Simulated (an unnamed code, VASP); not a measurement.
# Two plane-wave programs on Be3AgS4

```
Be Ag S
1.0
     5.25297    0.00000    0.00000
     0.00000    5.25297    0.00000
     0.00000    0.00000    5.25297
Be Ag S
3 1 4
Direct
  0.00000 0.50000 0.50000
  0.50000 0.00000 0.50000
  0.50000 0.50000 0.00000
  0.50000 0.50000 0.50000
  0.50000 0.00000 0.00000
  0.00000 0.50000 0.00000
  0.00000 0.00000 0.50000
  0.00000 0.00000 0.00000
```

Alike in both runs: task relaxation of cell and atoms; functional PBE; k mesh 4 × 4 × 4; occupations gaussian, width 0.1 eV; no spin polarisation.

|  | VASP | unnamed code |
| --- | --- | --- |
| version | VASP 6.6.1 | unnamed code |
| potentials or method | VASP PAW PBE potentials, release 64 (Be, Ag, S), cutoff 600 eV | scalar-relativistic, plane waves, PAW |
| valence electrons in the cell | 41 | 49 |

The unnamed code gave:

| Property | Result |
| --- | --- |
| gap on the k mesh at the Fermi level, each at its own relaxed structure (eV) | none |
| relaxed volume (Å³/atom) | 14.24 |
| relaxed cell length with the largest relative difference (Å) | 4.847 |

Task: Estimate VASP's values.

Result: gap on the k mesh at the Fermi level, each at its own relaxed structure (eV): none; relaxed volume (Å³/atom): 14.27; relaxed cell length with the largest relative difference (Å): 4.851.

A gap of «none» marks a metal or a gap that the smearing closes. VASP's potentials hold 41 valence electrons a cell and the unnamed code's 49, so a difference there can come from the potentials and not from the codes.

Noted on VASP's run: the volume moved by over 15 %.

Run times:

- unnamed code: 24 s of wall time on 1 thread of an Intel Xeon Platinum 8259CL (Skylake/Cascade Lake), started by `dft run input.yaml --threads 1 --pin off --max-ram 2560MiB --backend cpu --events-out ev --progress --plain --runs-dir out`.

Each run was timed once on a shared host, so it is rough. The unnamed code's time covers its whole relaxation, of 7 steps. The unnamed code was a development build.
